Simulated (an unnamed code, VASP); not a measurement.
**One calculation of Te2Mo, two programs**

The input INCAR:

```
PREC     = Accurate       # precision mode
ENCUT    = 520            # plane-wave cutoff, eV
EDIFF    = 1E-6           # SCF threshold, eV
ISMEAR   = 0              # smearing method
SIGMA    = 0.05           # smearing width, eV
LREAL    = False          # projectors in reciprocal space
LASPH    = True           # aspherical terms in the spheres
NELM     = 100            # most SCF steps
ALGO     = Normal         # electronic algorithm
ISIF     = 2              # what is computed and relaxed
LWAVE    = False          # write WAVECAR
LCHARG   = False          # write CHGCAR
LDIPOL   = True         
IDIPOL   = 3            
DIPOL    = 0.5 0.5 0.408
GGA      = PE             # functional
IVDW     = 12             # dispersion correction
NBANDS   = 35             # bands
```

File KPOINTS:

```
regular mesh
0
Gamma
  9 9 1
```

Contents of POSCAR:

```
Te2Mo
1.0
    3.5038816881      0.0000000000      0.0000000000
   -1.7519408440      3.0344505538      0.0000000000
    0.0000000000      0.0000000000     24.7677198395
Te Mo
4 2
Direct
    0.3333333333      0.6666666667      0.1816881017
    0.3333333333      0.6666666667      0.3284056818
    0.8333333333      0.6666666667      0.4870799572
    0.8333333333      0.6666666667      0.6337975373
    0.6666666667      0.3333333333      0.2550468917
    1.1666666667      0.3333333333      0.5604387473
```

Input for the unnamed code:

```yaml
crystal:
  lattice:
    - [3.5038816881, 0.0, 0.0]
    - [-1.751940844, 3.0344505538, 0.0]
    - [0.0, 0.0, 24.7677198395]
  atoms:
    - { symbol: Te, position: [0.3333333333, 0.6666666667, 0.1816881017] }
    - { symbol: Mo, position: [0.6666666667, 0.3333333333, 0.2550468917] }
    - { symbol: Te, position: [0.3333333333, 0.6666666667, 0.3284056818] }
    - { symbol: Te, position: [0.8333333333, 0.6666666667, 0.4870799572] }
    - { symbol: Mo, position: [1.1666666667, 0.3333333333, 0.5604387473] }
    - { symbol: Te, position: [0.8333333333, 0.6666666667, 0.6337975373] }
basis:
  ecutwfc: 420
kpoints:
  mp_grid: { grid: [9, 9, 1] }
hamiltonian:
  xc: pbe
  pseudopotentials: { kind: paw, paw: { folder: soft_1 } }
  dispersion: d3bj
scf:
  occupations: { method: gaussian, width: 0.05 }
output:
  forces: true
  eigenvalues: true
efield:
  axis: 3
  dipole_correction: true
  ramp_width: 0.04
```

Alike in both runs: task single point; functional PBE; dispersion D3(BJ); k mesh 9 × 9 × 1; occupations gaussian, width 0.05 eV; no spin polarisation.

```csv
,VASP,unnamed code
version,VASP 6.6.1,unnamed code
potentials or method,"VASP PAW PBE potentials, release 64 (Te, Mo_sv)","scalar-relativistic, plane waves, PAW"
plane-wave cutoff (eV),520,420
valence electrons in the cell,52,92
```

|  | VASP | unnamed code | unnamed code less VASP |
| --- | --- | --- | --- |
| gap on the k mesh at the Fermi level (eV) | 1.16 | 1.16 | -0.004 |
| least direct gap on the mesh (eV) | 1.18 | 1.18 | +0.001 |
| rms of the force components (eV/Å) | 0.040 | 0.036 | -0.0042 |

VASP's potentials hold 52 valence electrons a cell and the unnamed code's 92, so a difference there can come from the potentials and not from the codes.

Neither program's run includes spin-orbit coupling.

How long it took:

- unnamed code: 20 s of wall time on 2 threads of an Arm Neoverse V2, started by `dft run input.yaml --threads 2 --pin off --max-ram 6144MiB --backend cpu --events-out ev --progress --plain --runs-dir out`.

Each time is that of a single run on a host shared with other jobs, which can slow it. A run may also have computed things that aren't shown. The unnamed code was a development build.
